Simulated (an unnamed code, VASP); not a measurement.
**Two plane-wave programs on Mo**

The input INCAR:

```
SYSTEM = Mo
PREC     = Accurate       ! precision mode
ENCUT    = 600            ! plane-wave cutoff, eV
EDIFF    = 1E-7           ! SCF threshold, eV
ISMEAR   = -1             ! smearing method
SIGMA    = 0.15           ! smearing width, eV
LREAL    = .False.        ! projectors in reciprocal space
LASPH    = .True.         ! aspherical terms in the spheres
NELM     = 60             ! most SCF steps
ALGO     = Normal         ! electronic algorithm
ISIF     = 3              ! what is computed and relaxed
LWAVE    = .False.        ! write WAVECAR
LCHARG   = .False.        ! write CHGCAR
IBRION   = 2              ! ionic algorithm
NSW      = 80             ! ionic steps
EDIFFG   = -0.001         ! ionic threshold
```

File KPOINTS:

```
Automatic mesh
0
Gamma
  16 16 16
  0 0 0
```

Contents of POSCAR:

```
Mo
1.0
   -1.5554689552      1.5554689552      1.5554689552
    1.5554689552     -1.5554689552      1.5554689552
    1.5554689552      1.5554689552     -1.5554689552
Mo
1
Direct
    0.0000000000      0.0000000000      0.0000000000
```

Input for the unnamed code:

```yaml
crystal:
  lattice:
    - [-1.555468954, 1.555468954, 1.555468954]
    - [1.555468954, -1.555468954, 1.555468954]
    - [1.555468954, 1.555468954, -1.555468954]
  atoms:
    - { symbol: Mo, position: [0.0, 0.0, 0.0] }
basis:
  ecutwfc: 420
kpoints:
  mp_grid: { grid: [16, 16, 16] }
hamiltonian:
  xc: lda
  pseudopotentials: { kind: paw, paw: { folder: soft_1 } }
scf:
  occupations: { method: fermi_dirac, width: 0.15 }
output:
  forces: true
  stress: true
  eigenvalues: true
relax:
  adjacent_minimum: "off"
  f_tol: 0.001
  max_steps: 60
  cell: { stress_tol: 0.01 }
```

Alike in both runs: task relaxation of cell and atoms; functional LDA; k mesh 16 × 16 × 16; occupations fermi-dirac, width 0.15 eV; no spin polarisation.

|  | VASP | unnamed code |
| --- | --- | --- |
| version | VASP 6.6.1 | unnamed code |
| potentials or method | VASP PAW LDA potentials, release 64 (Mo_sv), cutoff 600 eV | scalar-relativistic, plane waves, PAW |
| valence electrons in the cell | 14 | 14 |

The unnamed code gave:

| Item | Value |
| --- | --- |
| gap on the k mesh at the Fermi level, each at its own relaxed structure (eV) | none |
| relaxed volume (Å³/atom) | 15.06 |
| relaxed cell length with the largest relative difference (Å) | 2.695 |

Question: What did VASP give for the same quantities?

Answer: gap on the k mesh at the Fermi level, each at its own relaxed structure (eV): none; relaxed volume (Å³/atom): 15.12; relaxed cell length with the largest relative difference (Å): 2.698.

LDA's correlation is that of Perdew and Zunger in VASP and of Perdew and Wang (1992) in the unnamed code. A gap of «none» marks a metal or a gap that the smearing closes.

How long it took:

|  | unnamed code | VASP |
| --- | --- | --- |
| wall time | 1.5 s | not given |
| run on | 4 threads | 1 core |
| processor | Intel Xeon Platinum 8375C (Ice Lake) | Intel Xeon 6975P-C (Granite Rapids) |
| launch command | `dft run input.yaml --threads 4 --pin off --max-ram 10240MiB --backend cpu --events-out ev --progress --plain --runs-dir out` | `mpirun -np 1 vasp_std > vasp.out` |

Each run was timed once on a host shared with other jobs, which can slow it. The unnamed code's time covers its whole relaxation, of 4 steps. The unnamed code was a development build. These times show the scale of the cost.
